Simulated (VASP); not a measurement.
# BN (P6_3mc) in VASP: further runs

BN is run at these levels: PBEsol; tasks: single point.

Everything below comes from runs of VASP 6.6.1. Logs are shortened: lines on timing, memory, paths and dates and some standing lists are left out, and cuts for length are marked.

### 1 The cell of the first run

The structure is hexagonal, space group P6_3mc (No. 186). Conventional cell: a = 2.566 Å, b = 2.566 Å, c = 4.178 Å, α = 90.00°, β = 90.00°, γ = 120.00°. B (site symmetry 3m) has 4 N at 1.57 Å within 2.1 Å. Within 2.1 Å of N (site symmetry 3m) lie 4 B at 1.57 Å.

### 2 Single point, PBEsol (strained cell)

File INCAR:

```
  PREC = Accurate
  ENCUT = 600
  EDIFF = 1E-6
  ISMEAR = 0
  SIGMA = 0.02
  LREAL = False
  LASPH = True
  NELM = 120
  ALGO = Normal
  ISIF = 2
  LWAVE = False
  LCHARG = True
  GGA = PS
  LELF = True
  LVHAR = True
  NBANDS = 16
  GGA_COMPAT = False
```

File KPOINTS:

```
Automatic mesh
0
Gamma
  9 9 6
```

File POSCAR:

```
BN
1.0
    2.5663988972      0.0000000000      0.0000000000
   -1.2831994486      2.2225666412      0.0000000000
    0.0000000000      0.0000000000      4.1780765727
B N
2 2
Direct
    0.3333333333      0.6666666667     -0.0004222430
    0.6666666667      0.3333333333      0.4995777570
    0.3333333333      0.6666666667      0.3744222430
    0.6666666667      0.3333333333      0.8744222430
```

Potentials or basis: VASP PAW PBE potentials, release 64 (B, N).

Command:

```bash
$ cat potpaw_PBE.64/B/POTCAR potpaw_PBE.64/N/POTCAR > POTCAR
$ mpirun -np 1 vasp_std > vasp.out
```

OUTCAR:

```text
PREC = Accurate
   ENCUT = 600
   EDIFF = 1E-6
   ISMEAR = 0
   LREAL = False
   LASPH = True
   NELM = 120
   ISIF = 2
   GGA = PS

 ion  position               nearest neighbor table
   1  0.333  0.667  1.000-   3 1.57   4 1.57   4 1.57   4 1.57
   2  0.667  0.333  0.500-   4 1.57   3 1.57   3 1.57   3 1.57
   3  0.333  0.667  0.374-   1 1.57   2 1.57   2 1.57   2 1.57
   4  0.667  0.333  0.874-   2 1.57   1 1.57   1 1.57   1 1.57

  LATTYP: Found a hexagonal cell.
 ALAT       =     2.5663988972
 C/A-ratio  =     1.6279918828

  Lattice vectors:

 A1 = (   2.5663988972,   0.0000000000,   0.0000000000)
 A2 = (  -1.2831994486,   2.2225666412,   0.0000000000)
 A3 = (   0.0000000000,   0.0000000000,   4.1780765727)

Analysis of symmetry for initial positions (statically):
=====================================================================
 Subroutine PRICEL returns:
 Original cell was already a primitive cell.

 Routine SETGRP: Setting up the symmetry group for a
 hexagonal supercell.

 Subroutine GETGRP returns: Found 12 space group operations
 (whereof  6 operations were pure point group operations)
 out of a pool of 24 trial point group operations.

The static configuration has the point symmetry C_3v.
 The point group associated with its full space group is C_6v.

Analysis of symmetry for dynamics (positions and initial velocities):
=====================================================================
 Subroutine PRICEL returns:
 Original cell was already a primitive cell.

 Routine SETGRP: Setting up the symmetry group for a
 hexagonal supercell.

 Subroutine GETGRP returns: Found 12 space group operations
 (whereof  6 operations were pure point group operations)
 out of a pool of 24 trial point group operations.

The dynamic configuration has the point symmetry C_3v.
 The point group associated with its full space group is C_6v.

 Subroutine INISYM returns: Found 12 space group operations
 (whereof  6 operations are pure point group operations),
 and found     1 'primitive' translations

----------------------------------------------------------------------------------------

                                     Primitive cell

  volume of cell :      23.8317

  direct lattice vectors                    reciprocal lattice vectors
     2.566398897  0.000000000  0.000000000     0.389651040  0.224965133  0.000000000
    -1.283199449  2.222566641  0.000000000     0.000000000  0.449930266  0.000000000
     0.000000000  0.000000000  4.178076573     0.000000000  0.000000000  0.239344584

  length of vectors
     2.566398897  2.566398897  4.178076573     0.449930266  0.449930266  0.239344584

  position of ions in fractional coordinates (direct lattice)
     0.333333333  0.666666667  0.999577757
     0.666666667  0.333333333  0.499577757
     0.333333333  0.666666667  0.374422243
     0.666666667  0.333333333  0.874422243

  ion indices of the primitive-cell ions
   primitive index   ion index
                 1           1
                 2           2
                 3           3
                 4           4

----------------------------------------------------------------------------------------

 KPOINTS: Automatic mesh

Automatic generation of k-mesh.
 Grid dimensions read from file:
 generate k-points for:    9    9    6

 Generating k-lattice:

  Cartesian coordinates                     Fractional coordinates (reciprocal lattice)
     0.043294560  0.024996126  0.000000000     0.111111111  0.000000000  0.000000000
     0.000000000  0.049992252  0.000000000     0.000000000  0.111111111  0.000000000
     0.000000000  0.000000000  0.039890764     0.000000000  0.000000000  0.166666667

  Length of vectors
     0.049992252  0.049992252  0.039890764

  Shift w.r.t. Gamma in fractional coordinates (k-lattice)
     0.000000000  0.000000000  0.000000000

 Subroutine IBZKPT returns following result:
 ===========================================

 Found     48 irreducible k-points:

 Following reciprocal coordinates:
            Coordinates               Weight
  0.000000  0.000000  0.000000      1.000000
  0.111111  0.000000  0.000000      6.000000
  0.222222  0.000000  0.000000      6.000000
  0.333333 -0.000000  0.000000      6.000000
  0.444444  0.000000  0.000000      6.000000
  0.111111  0.111111  0.000000      6.000000
[... 16 lines left out ...]
  0.333333  0.222222  0.166667     24.000000
  0.333333  0.333333  0.166667      4.000000
 [... further k-points ...]
   k-points           NKPTS =     48   k-points in BZ     NKDIM =     48   number of bands    NBANDS=     16
   number of dos      NEDOS =    301   number of ions     NIONS =      4
   total plane-waves  NPLWV =  20736
   dimension x,y,z NGX =    24 NGY =   24 NGZ =   36
   dimension x,y,z NGXF=    48 NGYF=   48 NGZF=   72
   ions per type =               2   2
   NGX,Y,Z   is equivalent  to a cutoff of  15.55, 15.55, 14.32 a.u.
   NGXF,Y,Z  is equivalent  to a cutoff of  31.09, 31.09, 28.65 a.u.
 SYSTEM =  unknown system
   PREC   = accura    normal or accurate (medium, high low for compatibility)
   ISTART =      0    job   : 0-new  1-cont  2-samecut
   ICHARG =      2    charge: 1-file 2-atom 10-const
   ISPIN  =      1    spin polarized calculation?
   LNONCOLLINEAR =      F non collinear calculations
   LSORBIT =      F    spin-orbit coupling
   LASPH  =      T    aspherical Exc in radial PAW
   ENCUT  =  600.0 eV  44.10 Ry    6.64 a.u.   5.13  5.13  8.34*2*pi/ulx,y,z
   NELM   =    120;   NELMIN=  2; NELMDL= -5     # of ELM steps
   EDIFF  = 0.1E-05   stopping-criterion for ELM
   LREAL  =      F    real-space projection
   EDIFFG = 0.1E-04   stopping-criterion for IOM
   NSW    =      0    number of steps for IOM
   IBRION =     -1    ionic relax: 0-MD 1-quasi-New 2-CG
   NFREE  =      0    steps in history (QN), initial steepest desc. (CG)
   ISIF   =      2    stress and relaxation
   ISYM   =      2    0-nonsym 1-usesym 2-fastsym
   POTIM  = 0.5000    time-step for ionic-motion
   TEBEG  =    0.0;   TEEND  =   0.0 temperature during run
   PSTRESS=    0.0 pullay stress
   NELECT =      16.0000    total number of electrons
   NUPDOWN=      -1.0000    fix difference up-down
   EMIN   =  10.00;   EMAX   =-10.00  energy-range for DOS
   EFERMI =   0.00;   METHOD = LEGACY
   ISMEAR =     0;   SIGMA  =   0.02  broadening in eV -4-tet -1-fermi 0-gaus
   EFERMI_NEDOS =   21; number of points for ismear=-14 and -15
   IALGO  =     38    algorithm
   IMIX   =      4    mixing-type and parameters
     AMIX     =   0.40;   BMIX     =  1.00
     AMIX_MAG =   1.60;   BMIX_MAG =  1.00
  volume/ion in A,a.u.               =       5.96        40.21
  Fermi-wavevector in a.u.,A,eV,Ry     =   1.433496  2.708914 27.958744  2.054910
  Thomas-Fermi vector in A             =   2.553007
   LORBIT       =      0    0 simple, 1 ext, 2 COOP (PROOUT), +10 PAW based schemes
   GGA     = PS    functional components
   LHFCALC =     F    Hartree Fock is set to
   AEXX    =    0.0000 exact exchange contribution
   IVDW    =     0    specifies the selected vdW correction
   LEPSILON=     F    determine dielectric tensor
   LRPA    =     F    only Hartree local field effects (RPA)
 non-spin polarized calculation
 Gauss-broadening in eV      SIGMA  =   0.02
  energy-cutoff  :      600.00
  volume of cell :       23.83
 maximum number of plane-waves:       808
 NGX is ok and might be reduce to    24

 number of electron      16.0000002 magnetization

 Free energy of the ion-electron system (eV)
  ---------------------------------------------------
  ext. energy  EPLUGINS =         0.00000000
  ---------------------------------------------------
  free energy    TOTEN  =       -36.61769498 eV

  energy without entropy =      -36.61769498  energy(sigma->0) =      -36.61769498

 E-fermi :   7.5218     XC(G=0): -12.9633

 val. band max:        7.3968174179   @ k =   0.0000   0.0000   0.0000
 cond. band min:      12.4446221074   @ k =   0.3333   0.3333   0.0000
 fundamental gap:      5.0478046894
 Fermi energy:         7.5218120923

 k-point     1 :       0.0000    0.0000    0.0000
  band No.  band energies     occupation
      1     -12.9183      2.00000
      2      -8.6137      2.00000
      3      -3.4784      2.00000
      4       5.1634      2.00000
      5       5.1634      2.00000
      6       7.1897      2.00000
[... 8 lines left out ...]
     15      19.1771      0.00000
     16      23.5597      0.00000

 k-point     2 :       0.1111    0.0000    0.0000
  band No.  band energies     occupation
      1     -12.6538      2.00000
      2      -8.4157      2.00000
      3      -3.2172      2.00000
      4       3.9986      2.00000
      5       4.6895      2.00000
      6       6.4286      2.00000
[... 8 lines left out ...]
     15      19.9289      0.00000
     16      23.1238      0.00000

 k-point     3 :       0.2222    0.0000    0.0000
  band No.  band energies     occupation
      1     -11.8758      2.00000
      2      -7.8808      2.00000
      3      -2.4528      2.00000
      4       1.5372      2.00000
      5       3.7299      2.00000
      6       4.2951      2.00000
[... 8 lines left out ...]
     15      21.7124      0.00000
     16      22.3770      0.00000

 k-point     4 :       0.3333   -0.0000    0.0000
  band No.  band energies     occupation
      1     -10.6510      2.00000
      2      -7.2870      2.00000
      3      -1.2886      2.00000
      4      -0.8021      2.00000
      5       1.9703      2.00000
      6       2.8733      2.00000
[... 8 lines left out ...]
     15      23.2696      0.00000
     16      23.6477      0.00000
[... 324 lines left out ...]
 k-point    22 :       0.2222    0.2222    0.1667
  band No.  band energies     occupation
      1      -9.8175      2.00000
      2      -7.3221      2.00000
      3      -1.1073      2.00000
      4      -0.0475      2.00000
      5       0.7679      2.00000
      6       1.8968      2.00000
[... 8 lines left out ...]
     15      22.5952      0.00000
     16      23.4915      0.00000

 k-point    23 :       0.3333    0.2222    0.1667
  band No.  band energies     occupation
      1      -8.5293      2.00000
      2      -7.2524      2.00000
      3      -1.7090      2.00000
      4      -0.6000      2.00000
      5       0.4028      2.00000
      6       1.7619      2.00000
[... 8 lines left out ...]
     15      23.1260      0.00000
     16      23.7221      0.00000

 k-point    24 :       0.3333    0.3333    0.1667
  band No.  band energies     occupation
      1      -7.6180      2.00000
      2      -7.6180      2.00000
      3      -1.6944      2.00000
      4      -0.3887      2.00000
      5      -0.3887      2.00000
      6       1.6716      2.00000
[... 8 lines left out ...]
     15      23.3270      0.00000
     16      23.3270      0.00000

 [... further k-points ...]

------------------------ aborting loop because EDIFF is reached ----------------------------------------

  FORCE on cell =-STRESS in cart. coord.  units (eV):
  Direction    XX          YY          ZZ          XY          YZ          ZX
  --------------------------------------------------------------------------------------
  -------------------------------------------------------------------------------------
  Total       -1.4577429     -1.4577429      0.7952351      0.0000000      0.0000000      0.0000000
  in kB      -98.0022759    -98.0022759     53.4626895      0.0000000      0.0000000      0.0000000
  external PRESSURE =     -47.5139541 kB  Pullay stress =       0.0000000 kB

 VOLUME and BASIS-vectors are now :
 -----------------------------------------------------------------------------
  energy-cutoff  :      600.00
  volume of cell :       23.83
      direct lattice vectors                 reciprocal lattice vectors
     2.566398897  0.000000000  0.000000000     0.389651040  0.224965133  0.000000000
    -1.283199449  2.222566641  0.000000000     0.000000000  0.449930266  0.000000000
     0.000000000  0.000000000  4.178076573     0.000000000  0.000000000  0.239344584

 POSITION                                       TOTAL-FORCE (eV/Angst)
 -----------------------------------------------------------------------------------
     -0.00000      1.48171      4.17631         0.000000     -0.000000     -0.001270
      1.28320      0.74086      2.08727        -0.000000      0.000000     -0.001270
     -0.00000      1.48171      1.56436         0.000000     -0.000000      0.001270
      1.28320      0.74086      3.65340        -0.000000      0.000000      0.001270
 -----------------------------------------------------------------------------------
    total drift:                               -0.000000      0.000000     -0.000058

  FREE ENERGIE OF THE ION-ELECTRON SYSTEM (eV)
  ---------------------------------------------------
  free  energy   TOTEN  =       -36.6176949848 eV

  energy  without entropy=      -36.6176949848  energy(sigma->0) =      -36.61769498
```

Run time: 17 s. Hardware: 1 thread of Intel Xeon 8481C, shared host; peak memory 0.16 GiB.

What came out:

| Quantity | Value |
| --- | --- |
| Free energy | -36.6177 eV |
| Pressure | -4.8 GPa |
| Band gap on the k mesh | 5.05 eV (least direct gap 8.06 eV) |

Caveat: the cell differs from its parent crystal (strained cell); the stress differs along the axes, from -10 to 5 GPa; the PAW data sets were made with another functional, which shifts forces and pressure a little. A k mesh can miss the band edges.

### 3 Single point, PBEsol (strained cell)

File INCAR:

```
SYSTEM = BN
PREC = Accurate ; ENCUT = 600
EDIFF = 1E-6 ; ISMEAR = 0
SIGMA = 0.02 ; LREAL = .False.
LASPH = .True. ; NELM = 120
ALGO = Normal ; ISIF = 2
LWAVE = .False. ; LCHARG = .False.
GGA = PS ; NBANDS = 16
GGA_COMPAT = .False.
```

File KPOINTS:

```
regular mesh
0
Gamma
  9 9 6
  0 0 0
```

File POSCAR:

```
BN
1.0
    2.5663988972      0.0000000000      0.0000000000
   -1.2831994486      2.2225666412      0.0000000000
    0.0000000000      0.0000000000      4.2002842611
B N
2 2
Direct
    0.3333333333      0.6666666667     -0.0003707767
    0.6666666667      0.3333333333      0.4996292233
    0.3333333333      0.6666666667      0.3743707767
    0.6666666667      0.3333333333      0.8743707767
```

Potentials or basis: VASP PAW PBE potentials, release 64 (B, N).

Command:

```bash
$ cat potpaw_PBE.64/B/POTCAR potpaw_PBE.64/N/POTCAR > POTCAR
$ mpirun -np 1 vasp_std > vasp.out
```

It took 16 s on 1 thread of Intel Xeon 8481C, shared host; peak memory 0.16 GiB.

Results (log left out):

```
Free energy            : -36.6201 eV
Pressure               : -6.8 GPa
Band gap on the k mesh : 5.03 eV (least direct gap 8.07 eV)
```

Stress tensor (GPa, compression positive):
```
-10.08   0.00   0.00
  0.00 -10.08   0.00
  0.00   0.00  -0.19
```

Levels at points of the mesh, in eV from the valence-band top:
| k point | band 5 | band 6 | band 7 | band 8 | band 9 | band 10 | band 11 | band 12 |
| --- | --- | --- | --- | --- | --- | --- | --- | --- |
| (0.00, 0.00, 0.00) | -2.18 | -0.23 | 0.00 | 0.00 | 8.16 | 8.16 | 8.80 | 9.11 |
| (0.00, 0.00, 0.50) | -1.21 | -1.21 | -1.21 | -1.21 | 9.16 | 9.16 | 9.73 | 9.73 |

Caveat: the cell differs from its parent crystal (strained cell); the stress differs along the axes, from -10 to -0 GPa; the PAW data sets were made with another functional, which shifts forces and pressure a little. A k mesh can miss the band edges.

### 4 Single point, PBEsol (strained cell)

File INCAR:

```
PREC     = Accurate       # precision mode
ENCUT    = 600            # plane-wave cutoff, eV
EDIFF    = 1E-6           # SCF threshold, eV
ISMEAR   = 0              # smearing method
SIGMA    = 0.02           # smearing width, eV
LREAL    = F              # projectors in reciprocal space
LASPH    = T              # aspherical terms in the spheres
NELM     = 120            # most SCF steps
ALGO     = Normal         # electronic algorithm
ISIF     = 2              # what is computed and relaxed
LWAVE    = F              # write WAVECAR
LCHARG   = F              # write CHGCAR
GGA      = PS             # functional
NBANDS   = 16             # bands
GGA_COMPAT= F
```

File KPOINTS:

```
Automatic mesh
0
Gamma
  9 9 6
```

Edit POSCAR of step 3 so:

```diff
@@ -4,3 +4,3 @@
    -1.2831994486      2.2225666412      0.0000000000
-    0.0000000000      0.0000000000      4.2002842611
+    0.0000000000      0.0000000000      4.1981590417
 B N
```

Command:

```bash
$ cat potpaw_PBE.64/B/POTCAR potpaw_PBE.64/N/POTCAR > POTCAR
$ mpirun -np 1 vasp_std > vasp.out
```

It took 18 s on 1 thread of Intel Xeon 8481C, shared host; peak memory 0.16 GiB.

Results (log left out):

| Quantity | Value |
| --- | --- |
| Free energy | -36.6201 eV |
| Pressure | -6.6 GPa |
| Band gap on the k mesh | 5.03 eV (least direct gap 8.07 eV) |

Stress tensor (GPa, compression positive):
```
-10.05   0.00   0.00
  0.00 -10.05   0.00
  0.00   0.00   0.33
```

Levels at points of the mesh, in eV from the valence-band top:
| k point | band 4 | band 5 | band 6 | band 7 | band 8 | band 9 | band 10 | band 11 | band 12 | band 13 |
| --- | --- | --- | --- | --- | --- | --- | --- | --- | --- | --- |
| (0.00, 0.00, 0.00) | -2.19 | -2.19 | -0.22 | 0.00 | 0.00 | 8.16 | 8.16 | 8.82 | 9.11 | 10.38 |
| (0.00, 0.00, 0.50) | -5.59 | -1.21 | -1.21 | -1.21 | -1.21 | 9.16 | 9.16 | 9.73 | 9.73 | 9.73 |

Caveat: the cell differs from its parent crystal (strained cell); the stress differs along the axes, from -10 to 0 GPa; the PAW data sets were made with another functional, which shifts forces and pressure a little. A k mesh can miss the band edges.

### 5 Single point, PBEsol (strained cell)

File INCAR:

```
SYSTEM = BN
PREC = Accurate ; ENCUT = 600
EDIFF = 1E-6 ; ISMEAR = 0
SIGMA = 0.02 ; LREAL = .FALSE.
LASPH = .TRUE. ; NELM = 120
ALGO = Normal ; ISIF = 2
LWAVE = .FALSE. ; LCHARG = .FALSE.
GGA = PS ; NBANDS = 16
GGA_COMPAT = .FALSE.
```

File KPOINTS:

```
regular mesh
0
G
  9 9 6
  0 0 0
```

Edit POSCAR of step 4 so:

```diff
@@ -4,3 +4,3 @@
    -1.2831994486      2.2225666412      0.0000000000
-    0.0000000000      0.0000000000      4.1981590417
+    0.0000000000      0.0000000000      4.1983510509
 B N
```

Command:

```bash
$ cat potpaw_PBE.64/B/POTCAR potpaw_PBE.64/N/POTCAR > POTCAR
$ mpirun -np 1 vasp_std > vasp.out
```

It took 17 s on 1 thread of Intel Xeon 8481C, shared host; peak memory 0.16 GiB.

Results (log left out):

```yaml
Free_energy: -36.6201 eV
Pressure: -6.6 GPa
Band_gap_on_the_k_mesh: 5.03 eV (least direct gap 8.07 eV)
```

Stress tensor (GPa, compression positive):
```
-10.05   0.00   0.00
  0.00 -10.05   0.00
  0.00   0.00   0.28
```

Levels at points of the mesh, in eV from the valence-band top:
| k point | band 6 | band 7 | band 8 | band 9 | band 10 | band 11 |
| --- | --- | --- | --- | --- | --- | --- |
| (0.00, 0.00, 0.00) | -0.22 | 0.00 | 0.00 | 8.16 | 8.16 | 8.82 |
| (0.00, 0.00, 0.50) | -1.21 | -1.21 | -1.21 | 9.16 | 9.16 | 9.73 |

Caveat: the cell differs from its parent crystal (strained cell); the stress differs along the axes, from -10 to 0 GPa; the PAW data sets were made with another functional, which shifts forces and pressure a little.

### 6 The runs side by side

| cell | gap on the mesh (eV) | pressure (GPa) |
| --- | --- | --- |
| a = 2.566, b = 2.566, c = 4.178 Å, angles 90.0, 90.0, 120.0°, 4 atoms | 5.05 | -4.8 |
| a = 2.566, b = 2.566, c = 4.200 Å, angles 90.0, 90.0, 120.0°, 4 atoms | 5.03 | -6.8 |
| a = 2.566, b = 2.566, c = 4.198 Å, angles 90.0, 90.0, 120.0°, 4 atoms | 5.03 | -6.6 |

Alike in all rows: task single point; level PBEsol; potentials or basis VASP PAW PBE potentials, release 64 (B, N); no spin polarisation; k mesh 9 × 9 × 6; cutoff (eV) 600; smearing gaussian 0.02 eV.

Caveats: the PAW data sets were made with another functional, which shifts forces and pressure a little; the stress differs along the axes, from -10 to 5 GPa (at least some runs); the stress differs along the axes, from -10 to -0 GPa (at least some runs); the stress differs along the axes, from -10 to 0 GPa (at least some runs).

Total energies depend on the potentials used, so only differences within one code and one set of settings carry meaning.
